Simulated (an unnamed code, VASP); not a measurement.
## Lu: VASP beside the unnamed code

Contents of POSCAR:

```
Lu
1.0
    3.5048186286      0.0000000000      0.0000000000
   -1.7524093143      3.0352619680      0.0000000000
    0.0000000000      0.0000000000      5.4696750779
Lu
2
Direct
    0.3333333333      0.6666666667      0.2500000000
    0.6666666667      0.3333333333      0.7500000000
```

Contents of INCAR.step1:

```
SYSTEM = Lu
PREC = Accurate
ENCUT = 520
ISMEAR = 1
SIGMA = 0.6
LREAL = .FALSE.
LASPH = .TRUE.
NELM = 100
NBANDS = 32
GGA = PE
ALGO = Normal
EDIFF = 1E-4
LWAVE = .TRUE.
LCHARG = .FALSE.
```

INCAR.step2

```
SYSTEM = Lu
PREC = Accurate
ENCUT = 520
EDIFF = 1E-7
ISMEAR = 1
SIGMA = 0.6
LREAL = .FALSE.
LASPH = .TRUE.
NELM = 100
ALGO = Normal
ISIF = 2
LWAVE = .FALSE.
LCHARG = .FALSE.
METAGGA = R2SCAN
LMIXTAU = .TRUE.
NBANDS = 32
ISTART = 1
```

Contents of KPOINTS:

```
Automatic mesh
0
G
  10 10 6
  0 0 0
```

Input for the unnamed code:

```yaml
crystal:
  lattice:
    - [3.5048186286, 0.0, 0.0]
    - [-1.7524093143, 3.035261968, 0.0]
    - [0.0, 0.0, 5.4696750779]
  atoms:
    - { symbol: Lu, position: [0.3333333333, 0.6666666667, 0.25] }
    - { symbol: Lu, position: [0.6666666667, 0.3333333333, 0.75] }
hamiltonian:
  xc: r2scan
  pseudopotentials:
    kind: paw
    paw:
      Lu: "pseudopotentials/Lu.paw"
basis:
  ecutwfc: 500
  fft_grid_basis: typed
kpoints:
  mp_grid: { grid: [10, 10, 6], shift: [0, 0, 0] }
magnetization:
  spin_polarized: false
scf:
  occupations: { method: cold, width: 0.6 }
  lower_state_search: "off"
output:
  stress: true
  write_density: true
  write_potential: true
  elf: true
  volumetric_format: npy
```

Alike in both runs: task single point; functional r2SCAN; k mesh 10 × 10 × 6; no spin polarisation.

|  | VASP | unnamed code |
| --- | --- | --- |
| version | VASP 6.6.1 | unnamed code |
| potentials or method | VASP PAW PBE potentials, release 64 (Lu) | plane waves (500 eV) with PAW, scalar-relativistic |
| plane-wave cutoff (eV) | 520 | 500 |
| occupations | methfessel-paxton of order 1, width 0.6 eV | cold, width 0.6 eV |
| valence electrons in the cell | 50 | 50 |

|  | VASP | unnamed code | unnamed code less VASP |
| --- | --- | --- | --- |
| pressure (GPa) | 0.4 | 0.0 | -0.38 |
| traceless stress, the component that is largest in VASP (GPa) | 0.27 | 0.41 | +0.140 |

VASP's potentials were made for PBE, not for r2SCAN.

Neither program's run includes spin-orbit coupling.

Run times:

- unnamed code: 9.9 s of wall time on 2 threads of an Arm Neoverse V2, started by `dft run input.yaml --threads 2 --pin off --max-ram 5120MiB --backend cpu --events-out ev --progress --plain --runs-dir out`.

Each time is that of a single run on a host shared with other jobs, which can slow it. A run may also have computed things that aren't shown. The unnamed code was a development build. These times show the scale of the cost.
